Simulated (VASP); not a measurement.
Here is a VASP 6.6.1 calculation.

Contents of INCAR:

```
SYSTEM = Cs8In4Ag3Cl24
  PREC = Accurate
  ENCUT = 400
  EDIFF = 1E-6
  ISMEAR = -1
  SIGMA = 0.05
  LREAL = Auto
  LASPH = .True.
  NELM = 120
  ALGO = Normal
  ISIF = 2
  LWAVE = .False.
  LCHARG = .True.
  GGA = PE
  IVDW = 12
  LELF = .True.
  LVHAR = .True.
  NBANDS = 188
  NELECT = 326.0
  GGA_COMPAT = .False.
```

KPOINTS

```
Automatic mesh
0
Gamma
  1 1 1
  0 0 0
```

POSCAR

```
Cs8In4Ag3Cl24
1.0
   10.6804000000      0.0000000000      0.0000000000
    0.0000000000     10.6804000000      0.0000000000
    0.0000000000      0.0000000000     10.6804000000
Cs In Ag Cl
8 4 3 24
Direct
    0.7433148571      0.7655705779      0.7605988540
    0.2182596157      0.2441387963      0.2425190068
    0.2354406202      0.2576963410      0.7529774166
    0.7737818808      0.7270701472      0.2629115014
    0.2368731508      0.7611699936      0.2849799633
    0.7212932100      0.2576682521      0.7662915247
    0.7350661024      0.2566757799      0.2640444178
    0.2362177447      0.7418542377      0.7636511741
   -0.0089603386      0.0200647916     -0.0092599528
    0.4936800120      0.4893543313      0.0010392869
    0.4956649564      0.0170873750      0.5032863938
   -0.0111606307      0.4855810644      0.5114883338
    0.4753660912      0.5196528220      0.5081925771
   -0.0279296656     -0.0275832366      0.4847009475
    0.4884648515      0.0011610052     -0.0017883225
    0.2360304857      0.4809651324      0.4814051908
    0.5363469533      0.5328826636      0.2500093629
    0.7504400584      0.5022564698      0.5081551253
    0.4894011460      0.2676304258      0.4807872364
    0.4901595446      0.7605239504      0.5089416127
    0.4690273773      0.5035017415      0.7645406539
    0.7327253661     -0.0098779072      0.4809370436
   -0.0043631325      0.0055990412      0.2329500768
    0.2681079360     -0.0189974158      0.5165349612
    0.0208980937      0.7296168683      0.5136324482
    0.0121718288      0.2369386914      0.4928747987
   -0.0018351373      0.0045410284      0.7480993221
    0.7346073181      0.4826879143     -0.0273491630
   -0.0142972173      0.4538687690      0.7436706490
    0.2522845586      0.4785869443      0.0030148684
    0.0113853414      0.2514699824     -0.0183700985
   -0.0054117823      0.7726208756      0.0050372645
    0.0097936407      0.5282760945      0.2582113029
    0.2410490244     -0.0049155462     -0.0037170892
    0.5183513726      0.0120688364      0.7366390772
    0.7506834950      0.0247649901      0.0051028051
    0.5081925771      0.7471630276      0.0021722033
    0.4901127299      0.2599340849      0.0434347028
    0.4946069436     -0.0036140969      0.2807104603
```

Potentials or basis: VASP PAW PBE potentials, release 64 (Cs_sv, In_d, Ag, Cl).

The run is started by

```console
$ cat potpaw_PBE.64/Cs_sv/POTCAR potpaw_PBE.64/In_d/POTCAR potpaw_PBE.64/Ag/POTCAR potpaw_PBE.64/Cl/POTCAR > POTCAR
$ mpirun -np 1 vasp_gam > vasp.out
```

(1) Estimate the dispersion energy per atom.

(2) Predict the largest force.

Answers

(1) -0.208 eV.

(2) 1.184 eV/Å.

Caveat: the k points lie up to 0.59 Å⁻¹ apart; the cell carries a net charge on a neutralising background, which shifts energy and pressure.

Cost: the PBE+D3(BJ) single point behind this (39 atoms in its input) took 8.6 min of wall time on one MPI rank of Intel Xeon 8259CL. The host was shared with other jobs, which can slow a run.
